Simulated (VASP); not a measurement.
Set up this calculation in VASP 6.6.1, as the native input.

| Item | Value |
| --- | --- |
| Task | single point |
| Functional | PBEsol |
| Potentials or basis | VASP PAW PBE potentials, release 64 (Cu_sv_GW, O) |
| Cutoff | 820 eV |
| k mesh | 7 × 7 × 4 |
| Occupations | gaussian, width 0.2 eV |
| Spin | no spin polarisation |
| Dipole correction | no |
| Further INCAR settings | ALGO = Normal; EDIFF = 1e-06; NBANDS = 33 |

The structure of CuO lies in POSCAR:

```
CuO
1.0
    2.8795009639      0.0000000000      0.0000000000
    0.0390727580      2.8792794796      0.0000000000
    0.0174953863      0.0172449008      5.1763391994
Cu O
2 2
Direct
    0.5000000000      0.0000000000      0.5000000000
    0.0000000000      0.5000000000      0.0000000000
    0.0015760300      0.9983282200      0.2501129000
    0.9984239700      0.0016717800      0.7498871000
```

The input as run:

INCAR

```
SYSTEM = CuO
PREC = Accurate
ENCUT = 820
EDIFF = 1E-6
ISMEAR = 0
SIGMA = 0.2
LREAL = .False.
LASPH = .True.
NELM = 120
ALGO = Normal
ISIF = 2
LWAVE = .False.
LCHARG = .False.
GGA = PS
NBANDS = 33
GGA_COMPAT = .False.
```

KPOINTS

```
Automatic mesh
0
Gamma
  7 7 4
  0 0 0
```

Potentials or basis: VASP PAW PBE potentials, release 64 (Cu_sv_GW, O).

The run is started by

```sh
$ cat potpaw_PBE.64/Cu_sv_GW/POTCAR potpaw_PBE.64/O/POTCAR > POTCAR
$ mpirun -np 1 vasp_std > vasp.out
```

Results of the run:

```yaml
Pressure: -2.4 GPa
Largest_force: 0.014 eV/Å
Band_gap_on_the_k_mesh: zero (bands 25 and 26 overlap by 1.13 eV)
```

Caveat: the PAW data sets were made with another functional, which shifts forces and pressure a little; semilocal functionals often make such compounds metallic where correlation or magnetic order opens a gap, which also shifts bond lengths.

It took 9.8 min on 1 thread of AMD EPYC 7R43 64-Core Processor (Zen 3), on a shared host, peak memory 0.35 GiB.
